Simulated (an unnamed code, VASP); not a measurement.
**AlP in VASP and in the unnamed code**

INCAR

```
PREC = Accurate ; ENCUT = 500
EDIFF = 1E-6 ; ISMEAR = 0
SIGMA = 0.05 ; LREAL = F
LASPH = T ; NELM = 120
ALGO = Normal ; ISIF = 2
LWAVE = F ; LCHARG = F
NBANDS = 11 ; GGA_COMPAT = F
```

KPOINTS

```
regular mesh
0
Gamma
  10 10 10
```

POSCAR

```
AlP
1.0
    0.0000000000      2.7702201079      2.7702201079
    2.7702201079      0.0000000000      2.7702201079
    2.7702201079      2.7702201079      0.0000000000
Al P
1 1
Direct
    0.0000000000      0.0000000000      0.0000000000
    0.7500000000      0.7500000000      0.7500000000
```

Input for the unnamed code:

```yaml
crystal:
  lattice:
    - [0.0, 2.7702201079, 2.7702201079]
    - [2.7702201079, 0.0, 2.7702201079]
    - [2.7702201079, 2.7702201079, 0.0]
  atoms:
    - { symbol: Al, position: [0.0, 0.0, 0.0] }
    - { symbol: P, position: [0.75, 0.75, 0.75] }
basis:
  ecutwfc: 420
kpoints:
  mp_grid: { grid: [10, 10, 10] }
hamiltonian:
  xc: lda
  pseudopotentials: { kind: paw, paw: { folder: soft_1 } }
scf:
  occupations: { method: gaussian, width: 0.05 }
output:
  forces: true
  stress: true
  eigenvalues: true
```

Alike in both runs: task single point; functional LDA; k mesh 10 × 10 × 10; occupations gaussian, width 0.05 eV; no spin polarisation.

```csv
,VASP,unnamed code
version,VASP 6.6.1,unnamed code
potentials or method,"VASP PAW LDA potentials, release 64 (Al, P), cutoff 500 eV","scalar-relativistic, plane waves, PAW"
valence electrons in the cell,8,8
```

VASP gave:

| Quantity | Value |
| --- | --- |
| gap on the k mesh at the Fermi level (eV) | 1.52 |
| least direct gap on the mesh (eV) | 2.75 |
| pressure (GPa) | -4.6 |

Which values does the unnamed code return?

gap on the k mesh at the Fermi level (eV): 1.53; least direct gap on the mesh (eV): 2.73; pressure (GPa): -4.6.

The unnamed code warns that its potentials were made for another functional, while VASP's fit it. LDA's correlation is that of Perdew and Zunger in VASP and of Perdew and Wang (1992) in the unnamed code.

How long it took:

- unnamed code: 1.6 s of wall time on 1 thread of an Arm Neoverse V2, started by `dft run input.yaml --threads 1 --pin off --max-ram 2048MiB --backend cpu --events-out ev --progress --plain --runs-dir out`.

Each time is that of a single run on a shared host, so it is rough. A time includes anything else that the run computed. The unnamed code was a development build.
